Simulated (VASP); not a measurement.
Wanted: the native input for a VASP 6.6.1 run.

```
Task                   : single point
Functional             : PBE
Potentials or basis    : VASP PAW PBE potentials, release 64 (Ga_d, As)
Cutoff                 : 520 eV
k mesh                 : 3 × 3 × 3
Occupations            : gaussian, width 0.02 eV
Spin                   : collinear spin
Starting moments       : [0.25, 0.0, 0.0, 0.0, 0.25, 0.25, 0.25, 0.0, 0.0, 0.0, 0.0, 0.0, 0.0, 0.0, 0.0] μB
Dipole correction      : no
Further INCAR settings : LREAL = Auto; ALGO = Normal; EDIFF = 1e-06; NBANDS = 86
```

The structure of Ga8As7 (a cell with a defect) lies in POSCAR:

```
Ga8As7
1.0
    0.0000000000      5.7453846542     -5.7453846542
    5.7453846542      5.7453846542      0.0000000000
    5.7453846542      0.0000000000     -5.7453846542
Ga As
8 7
Direct
    0.4752893342      0.4861449696      0.0521044699
    0.5042156861      0.0036868672     -0.0120367348
    0.9930108866      0.4960512232     -0.0070128917
    0.9932234652      0.0177842646     -0.0066738486
    0.5130050892      0.5142258099      0.5133855831
    0.5118460763     -0.0366973799      0.5128905355
    1.0504522437      0.4869390186      0.4755401290
    0.9879935358      0.0035815781      0.5043405736
    0.3672923784      0.8832093321      0.3674052794
    0.8811988562      0.3770578558      0.3688596561
    0.8809220330      0.8725285513      0.3690995722
    0.3688094927      0.3769550824      0.8816087598
    0.3688295146      0.8719504015      0.8819055585
    0.8612784099      0.3885128588      0.8615002125
    0.8767530060      0.8732651939      0.8768360911
```

This cell differs from its parent crystal: atoms taken out, then relaxed in part.

These files were run (other wordings do the same):

INCAR

```
PREC = Accurate
ENCUT = 520
EDIFF = 1E-6
ISMEAR = 0
SIGMA = 0.02
LREAL = Auto
LASPH = True
NELM = 150
ALGO = Normal
ISIF = 2
LWAVE = False
LCHARG = True
ISPIN = 2
MAGMOM = 0.25 0 0 0 0.25 0.25 0.25 0 0 0 0 0 0 0 0
LORBIT = 11
GGA = PE
LVHAR = True
NBANDS = 86
KPAR = 4
```

KPOINTS

```
Automatic mesh
0
Gamma
  3 3 3
```

Potentials or basis: VASP PAW PBE potentials, release 64 (Ga_d, As).

Command:

```sh
$ cat potpaw_PBE.64/Ga_d/POTCAR potpaw_PBE.64/As/POTCAR > POTCAR
$ mpirun -np 4 vasp_std > vasp.out
```

It gave:

```yaml
Pressure: -0.6 GPa
Largest_force: 0.032 eV/Å
Net_moment: 0.00 μB per cell
Valence_electrons_inside_the_program's_atomic_spheres: Ga 11.50, 11.62, 11.57, 11.56 (each value once); As 2.79, 2.78, 2.81 (each value once)
```

Caveat: the cell differs from its parent crystal (atoms taken out, then relaxed in part).

Run time: 7.5 min on 4 MPI ranks on Intel(R) Xeon(R) Platinum 8259CL CPU @ 2.50GHz (Skylake/Cascade Lake) (shared host), peak memory 1 GiB a rank.
